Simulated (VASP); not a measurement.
# Nb2SiO3 (Pc) in VASP: single point with PBE

Aim: the single point of Nb2SiO3 with PBE.

Program: VASP 6.6.1. These are calculated values, not measurements. Logs are shortened: lines on timing, memory, paths and dates and some standing lists are left out, and cuts for length are marked.

## (1) The cell of the first run

The structure is monoclinic, space group Pc (No. 7). The conventional cell has a = 5.358 Å, b = 5.335 Å, c = 5.314 Å, α = 90.00°, β = 97.12°, γ = 90.00°. Within 2.8 Å of Nb (site symmetry 1) lie 4 O at 2.01 to 2.22 Å and 2 Si at 2.65 to 2.71 Å and 2 Nb at 2.79 Å. Nb (site symmetry 1) has 5 O at 2.02 to 2.14 Å and 1 Si at 2.79 Å within 2.8 Å. Within 2.4 Å of Si (site symmetry 1) lie 1 O at 1.82 Å. Within 2.9 Å of O (site symmetry 1) lie 3 Nb at 2.01 to 2.17 Å and 6 O at 2.56 to 2.85 Å and 2 Si at 2.79 to 2.90 Å. Within 2.4 Å of O (site symmetry 1) lie 1 Si at 1.82 Å and 2 Nb at 2.03 to 2.11 Å. O (site symmetry 1) has 4 Nb at 2.07 to 2.22 Å and 5 O at 2.56 to 2.89 Å within 2.9 Å.

## (2) Single point, PBE

File INCAR:

```
SYSTEM = Nb2SiO3
PREC = Accurate
ENCUT = 520
EDIFF = 1E-6
ISMEAR = 0
SIGMA = 0.1
LREAL = .False.
LASPH = .True.
NELM = 80
ALGO = Normal
ISIF = 2
LWAVE = .False.
LCHARG = .False.
GGA = PE
NBANDS = 60
```

File KPOINTS:

```
Automatic mesh
0
Gamma
  6 6 6
  0 0 0
```

File POSCAR:

```
Nb2SiO3
1.0
    5.3582777650      0.0000000000      0.0026038483
    0.0000000000      5.3345928229      0.0000000000
   -0.6608701019      0.0000000000      5.2724606431
Nb Si O
4 2 6
Direct
    0.3349317925      0.0801121612      0.7115713050
    0.7381508746      0.7101419144      0.8065605973
    0.3349317925      0.9198878388      0.2115713050
    0.7381508746      0.2898580856      0.3065605973
    0.2814051058      0.5486523341      0.5483604897
    0.2814051058      0.4513476659      0.0483604897
    0.0640427831      0.9029934448      0.8732423620
    0.9405269097      0.5420392626      0.5356583499
    0.0640427831      0.0970065552      0.3732423620
    0.9405269097      0.4579607374      0.0356583499
    0.6409425343      0.9925239845      0.5246068962
    0.6409425343      0.0074760155      0.0246068962
```

Potentials or basis: VASP PAW PBE potentials, release 64 (Nb_sv, Si, O).

Command:

```sh
$ cat potpaw_PBE.64/Nb_sv/POTCAR potpaw_PBE.64/Si/POTCAR potpaw_PBE.64/O/POTCAR > POTCAR
$ mpirun -np 1 vasp_std > vasp.out
```

OUTCAR:

```text
SYSTEM = Nb2SiO3
   PREC = Accurate
   ENCUT = 520
   EDIFF = 1E-6
   ISMEAR = 0
   LREAL = .False.
   LASPH = .True.
   NELM = 80
   ISIF = 2
   GGA = PE

 ion  position               nearest neighbor table
   1  0.335  0.080  0.712-   7 2.01  11 2.07   9 2.17  12 2.22   5 2.65   6 2.71   3 2.79   3 2.79
                             2 2.92   5 2.97
   2  0.738  0.710  0.807-   7 2.02  10 2.03  12 2.07   8 2.11  11 2.14   5 2.79   1 2.92
   3  0.335  0.920  0.212-   9 2.01  12 2.07   7 2.17  11 2.22   6 2.65   5 2.71   1 2.79   1 2.79
                             4 2.92   6 2.97
   4  0.738  0.290  0.307-   9 2.02   8 2.03  11 2.07  10 2.11  12 2.14   6 2.79   3 2.92
   5  0.281  0.549  0.548-   8 1.82   1 2.65   6 2.71   6 2.71   3 2.71   2 2.79   1 2.97
   6  0.281  0.451  0.048-  10 1.82   3 2.65   5 2.71   5 2.71   1 2.71   4 2.79   3 2.97
   7  0.064  0.903  0.873-   1 2.01   2 2.02   3 2.17
   8  0.941  0.542  0.536-   5 1.82   4 2.03   2 2.11
   9  0.064  0.097  0.373-   3 2.01   4 2.02   1 2.17
  10  0.941  0.458  0.036-   6 1.82   2 2.03   4 2.11
  11  0.641  0.993  0.525-   4 2.07   1 2.07   2 2.14   3 2.22
  12  0.641  0.007  0.025-   2 2.07   3 2.07   4 2.14   1 2.22

  LATTYP: Found a simple monoclinic cell.
 ALAT       =     5.3137172041
 B/A-ratio  =     1.0039286281
 C/A-ratio  =     1.0083860680
 COS(beta)  =    -0.1238883917

  Lattice vectors:

 A1 = (  -0.6608701019,   0.0000000000,   5.2724606431)
 A2 = (   0.0000000000,  -5.3345928229,   0.0000000000)
 A3 = (   5.3582777650,   0.0000000000,   0.0026038483)

Analysis of symmetry for initial positions (statically):
=====================================================================
 Subroutine PRICEL returns:
 Original cell was already a primitive cell.

 Routine SETGRP: Setting up the symmetry group for a
 simple monoclinic supercell.

 Subroutine GETGRP returns: Found  2 space group operations
 (whereof  1 operations were pure point group operations)
 out of a pool of  4 trial point group operations.

The static configuration has the point symmetry C_1 .
 The point group associated with its full space group is C_1h.

Analysis of symmetry for dynamics (positions and initial velocities):
=====================================================================
 Subroutine PRICEL returns:
 Original cell was already a primitive cell.

 Routine SETGRP: Setting up the symmetry group for a
 simple monoclinic supercell.

 Subroutine GETGRP returns: Found  2 space group operations
 (whereof  1 operations were pure point group operations)
 out of a pool of  4 trial point group operations.

The dynamic configuration has the point symmetry C_1 .
 The point group associated with its full space group is C_1h.

 Subroutine INISYM returns: Found  2 space group operations
 (whereof  1 operations are pure point group operations),
 and found     1 'primitive' translations

----------------------------------------------------------------------------------------

                                     Primitive cell

  volume of cell :     150.7184

  direct lattice vectors                    reciprocal lattice vectors
     5.358277765  0.000000000  0.002603848     0.186615763  0.000000000  0.023391124
     0.000000000  5.334592823  0.000000000     0.000000000  0.187455732  0.000000000
    -0.660870102  0.000000000  5.272460643    -0.000092162  0.000000000  0.189653211

  length of vectors
     5.358278398  5.334592823  5.313717204     0.188076016  0.187455732  0.189653234

  position of ions in fractional coordinates (direct lattice)
     0.334931793  0.080112161  0.711571305
     0.738150875  0.710141914  0.806560597
     0.334931793  0.919887839  0.211571305
     0.738150875  0.289858086  0.306560597
     0.281405106  0.548652334  0.548360490
     0.281405106  0.451347666  0.048360490
     0.064042783  0.902993445  0.873242362
     0.940526910  0.542039263  0.535658350
     0.064042783  0.097006555  0.373242362
     0.940526910  0.457960737  0.035658350
     0.640942534  0.992523984  0.524606896
     0.640942534  0.007476016  0.024606896

  ion indices of the primitive-cell ions
   primitive index   ion index
                 1           1
                 2           2
                 3           3
                 4           4
                 5           5
                 6           6
                 7           7
                 8           8
                 9           9
                10          10
                11          11
                12          12

----------------------------------------------------------------------------------------

 KPOINTS: Automatic mesh

Automatic generation of k-mesh.
 Grid dimensions read from file:
 generate k-points for:    6    6    6

 Generating k-lattice:

  Cartesian coordinates                     Fractional coordinates (reciprocal lattice)
     0.031102627  0.000000000  0.003898521     0.166666667  0.000000000  0.000000000
     0.000000000  0.031242622  0.000000000     0.000000000  0.166666667  0.000000000
    -0.000015360  0.000000000  0.031608869     0.000000000  0.000000000  0.166666667

  Length of vectors
     0.031346003  0.031242622  0.031608872

  Shift w.r.t. Gamma in fractional coordinates (k-lattice)
     0.000000000  0.000000000  0.000000000

 Subroutine IBZKPT returns following result:
 ===========================================

 Found     80 irreducible k-points:

 Following reciprocal coordinates:
            Coordinates               Weight
  0.000000  0.000000  0.000000      1.000000
  0.166667  0.000000  0.000000      2.000000
  0.333333  0.000000  0.000000      2.000000
  0.500000  0.000000  0.000000      1.000000
  0.000000  0.166667  0.000000      2.000000
  0.166667  0.166667  0.000000      4.000000
[... 16 lines left out ...]
 -0.000000  0.166667  0.166667      4.000000
  0.166667  0.166667  0.166667      4.000000
 [... further k-points ...]
   k-points           NKPTS =     80   k-points in BZ     NKDIM =     80   number of bands    NBANDS=     60
   number of dos      NEDOS =    301   number of ions     NIONS =     12
   total plane-waves  NPLWV =  64000
   dimension x,y,z NGX =    40 NGY =   40 NGZ =   40
   dimension x,y,z NGXF=    80 NGYF=   80 NGZF=   80
   ions per type =               4   2   6
   NGX,Y,Z   is equivalent  to a cutoff of  12.41, 12.47, 12.51 a.u.
   NGXF,Y,Z  is equivalent  to a cutoff of  24.82, 24.93, 25.03 a.u.
 SYSTEM =  Nb2SiO3
   PREC   = accura    normal or accurate (medium, high low for compatibility)
   ISTART =      0    job   : 0-new  1-cont  2-samecut
   ICHARG =      2    charge: 1-file 2-atom 10-const
   ISPIN  =      1    spin polarized calculation?
   LNONCOLLINEAR =      F non collinear calculations
   LSORBIT =      F    spin-orbit coupling
   LASPH  =      T    aspherical Exc in radial PAW
   ENCUT  =  520.0 eV  38.22 Ry    6.18 a.u.   9.96  9.92  9.88*2*pi/ulx,y,z
   NELM   =     80;   NELMIN=  2; NELMDL= -5     # of ELM steps
   EDIFF  = 0.1E-05   stopping-criterion for ELM
   LREAL  =      F    real-space projection
   EDIFFG = 0.1E-04   stopping-criterion for IOM
   NSW    =      0    number of steps for IOM
   IBRION =     -1    ionic relax: 0-MD 1-quasi-New 2-CG
   NFREE  =      0    steps in history (QN), initial steepest desc. (CG)
   ISIF   =      2    stress and relaxation
   ISYM   =      2    0-nonsym 1-usesym 2-fastsym
   POTIM  = 0.5000    time-step for ionic-motion
   TEBEG  =    0.0;   TEEND  =   0.0 temperature during run
   PSTRESS=    0.0 pullay stress
   NELECT =      96.0000    total number of electrons
   NUPDOWN=      -1.0000    fix difference up-down
   EMIN   =  10.00;   EMAX   =-10.00  energy-range for DOS
   EFERMI =   0.00;   METHOD = LEGACY
   ISMEAR =     0;   SIGMA  =   0.10  broadening in eV -4-tet -1-fermi 0-gaus
   EFERMI_NEDOS =   21; number of points for ismear=-14 and -15
   IALGO  =     38    algorithm
   IMIX   =      4    mixing-type and parameters
     AMIX     =   0.40;   BMIX     =  1.00
     AMIX_MAG =   1.60;   BMIX_MAG =  1.00
  volume/ion in A,a.u.               =      12.56        84.76
  Fermi-wavevector in a.u.,A,eV,Ry     =   1.408564  2.661799 26.994660  1.984052
  Thomas-Fermi vector in A             =   2.530709
   LORBIT       =      0    0 simple, 1 ext, 2 COOP (PROOUT), +10 PAW based schemes
   GGA     = PE    functional components
   LHFCALC =     F    Hartree Fock is set to
   AEXX    =    0.0000 exact exchange contribution
   IVDW    =     0    specifies the selected vdW correction
   LEPSILON=     F    determine dielectric tensor
   LRPA    =     F    only Hartree local field effects (RPA)
 non-spin polarized calculation
 Gauss-broadening in eV      SIGMA  =   0.10
  energy-cutoff  :      520.00
  volume of cell :      150.72
 maximum number of plane-waves:      4088
   NGX = 19   NGY = 19   NGZ = 19

 number of electron      96.0000003 magnetization

 Free energy of the ion-electron system (eV)
  ---------------------------------------------------
  ext. energy  EPLUGINS =         0.00000000
  ---------------------------------------------------
  free energy    TOTEN  =      -101.83266895 eV

  energy without entropy =     -101.81046938  energy(sigma->0) =     -101.82156916

 E-fermi :   9.1920     XC(G=0): -11.5995

 val. band max:        9.1914149718   @ k =  -0.1667   0.5000   0.3333
 cond. band min:       9.2057375577   @ k =   0.1667   0.0000   0.0000
 fundamental gap:      0.0143225858
 Fermi energy:         9.1919838461

 k-point     1 :       0.0000    0.0000    0.0000
  band No.  band energies     occupation
      1     -47.3288      2.00000
      2     -47.3145      2.00000
      3     -46.5308      2.00000
      4     -46.3839      2.00000
      5     -23.7124      2.00000
      6     -23.5988      2.00000
[... 52 lines left out ...]
     59      12.1685      0.00000
     60      12.6115      0.00000

 k-point     2 :       0.1667    0.0000    0.0000
  band No.  band energies     occupation
      1     -47.3288      2.00000
      2     -47.3145      2.00000
      3     -46.5308      2.00000
      4     -46.3839      2.00000
      5     -23.7126      2.00000
      6     -23.5976      2.00000
[... 1383 lines left out ...]
      4     -46.3939      2.00000
      5     -23.6928      2.00000
      6     -23.5724      2.00000
[... 52 lines left out ...]
     59      12.2992      0.00000
     60      12.6697      0.00000

 [... further k-points ...]
[... 5 lines left out ...]
  --------------------------------------------------------------------------------------
  -------------------------------------------------------------------------------------
  Total       -0.2313845     -0.3148745     -0.2657283      0.0000000      0.0000000      0.0029986
  in kB       -2.4596801     -3.3472012     -2.8247630      0.0000000      0.0000000      0.0318760
  external PRESSURE =      -2.8772148 kB  Pullay stress =       0.0000000 kB

 VOLUME and BASIS-vectors are now :
 -----------------------------------------------------------------------------
  energy-cutoff  :      520.00
  volume of cell :      150.72
      direct lattice vectors                 reciprocal lattice vectors
     5.358277765  0.000000000  0.002603848     0.186615763  0.000000000  0.023391124
     0.000000000  5.334592823  0.000000000     0.000000000  0.187455732  0.000000000
    -0.660870102  0.000000000  5.272460643    -0.000092162  0.000000000  0.189653211

 POSITION                                       TOTAL-FORCE (eV/Angst)
 -----------------------------------------------------------------------------------
      1.32440      0.42737      3.75260        -0.016320      0.005018      0.004671
      3.42219      3.78832      4.25448         0.011423      0.015149     -0.005661
      1.65484      4.90723      1.11637        -0.016320     -0.005018      0.004671
      3.75262      1.54627      1.61825         0.011423     -0.015149     -0.005661
      1.14545      2.92684      2.89194         0.027395      0.005221      0.000435
      1.47589      2.40776      0.25571         0.027395     -0.005221      0.000435
     -0.23394      4.81710      4.60430         0.009689     -0.000884     -0.002496
      4.68560      2.89156      2.82669        -0.028590     -0.004991      0.001604
      0.09649      0.51749      1.96807         0.009689      0.000884     -0.002496
      5.01604      2.44303      0.19046        -0.028590      0.004991      0.001604
      3.08765      5.29471      2.76764        -0.003598      0.004021      0.001447
      3.41809      0.03988      0.13141        -0.003598     -0.004021      0.001447
 -----------------------------------------------------------------------------------
    total drift:                                0.000643     -0.000000     -0.000482

  FREE ENERGIE OF THE ION-ELECTRON SYSTEM (eV)
  ---------------------------------------------------
  free  energy   TOTEN  =      -101.8326689506 eV

  energy  without entropy=     -101.8104693753  energy(sigma->0) =     -101.82156916
```

Wall time 14 min (1 thread of Intel Xeon 8259CL, shared host); peak memory 0.61 GiB.

Results:

```
Free energy            : -101.8327 eV
Pressure               : -0.3 GPa
Largest force          : 0.029 eV/Å
Band gap on the k mesh : zero (bands 48 and 49 overlap by 0.35 eV)
```

Forces in eV/Å, atoms in the order of the input:
```
Nb  -0.016  0.005  0.005
Nb   0.011  0.015 -0.006
Nb  -0.016 -0.005  0.005
Nb   0.011 -0.015 -0.006
Si   0.027  0.005  0.000
Si   0.027 -0.005  0.000
O    0.010 -0.001 -0.002
O   -0.029 -0.005  0.002
O    0.010  0.001 -0.002
O   -0.029  0.005  0.002
O   -0.004  0.004  0.001
O   -0.004 -0.004  0.001
```
